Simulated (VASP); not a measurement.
Input of a VASP 6.6.1 run:

File POSCAR:

```
BAs
1.0
    0.0000000000      2.3850000000      2.3850000000
    2.3850000000      0.0000000000      2.3850000000
    2.3850000000      2.3850000000      0.0000000000
B As
1 1
Direct
    0.0000000000      0.0000000000      0.0000000000
    0.2500000000      0.2500000000      0.2500000000
```

The input INCAR.step1:

```
SYSTEM = BAs
PREC = Accurate ; ENCUT = 550
ISMEAR = 0 ; SIGMA = 0.02
LREAL = .FALSE. ; LASPH = .TRUE.
NELM = 120 ; GGA = PE
ALGO = Normal ; EDIFF = 1E-5
LWAVE = .TRUE. ; LCHARG = .FALSE.
GGA_COMPAT = .FALSE. ; IBRION = 2
ISIF = 3 ; EDIFFG = -0.005
NELMIN = 4 ; NSW = 100
```

INCAR.step2

```
SYSTEM = BAs
PREC = Accurate ; ENCUT = 550
EDIFF = 1E-7 ; ISMEAR = 0
SIGMA = 0.02 ; LREAL = .FALSE.
LASPH = .TRUE. ; NELM = 120
ALGO = Normal ; ISIF = 3
LWAVE = .FALSE. ; LCHARG = .FALSE.
METAGGA = R2SCAN ; LMIXTAU = .TRUE.
IBRION = 2 ; NSW = 100
EDIFFG = -0.002 ; ISTART = 1
GGA_COMPAT = .FALSE. ; NELMIN = 4
```

Contents of KPOINTS:

```
Automatic mesh
0
G
  10 10 10
  0 0 0
```

Potentials or basis: VASP PAW PBE potentials, release 64 (B, As).

Launch:

```sh
$ cat potpaw_PBE.64/B/POTCAR potpaw_PBE.64/As/POTCAR > POTCAR
$ cp INCAR.step1 INCAR
$ mpirun -np 1 vasp_std > vasp.out
$ cp INCAR.step2 INCAR
$ mpirun -np 1 vasp_std > vasp.out
```

(1) Estimate the relaxed volume.

(2) Predict the relaxed cell.

(3) Estimate the space group after relaxing (to 0.1 Å).

(4) What does it give for the band gap on the k mesh?

Answers

(1) 13.71 Å³/atom.

(2) a = 3.385 Å, b = 3.385 Å, c = 3.385 Å, α = 60.00°, β = 60.00°, γ = 60.00°.

(3) F-43m (No. 216).

(4) 1.38 eV (least direct gap 3.44 eV).

Caveat: the PAW data sets were made with another functional, which shifts forces and pressure a little.

Cost: the r2SCAN cell relaxation behind this (2 atoms in its input) took 2.4 min (wall time) on one MPI rank of Intel Xeon 8481C. The host was shared with other jobs.
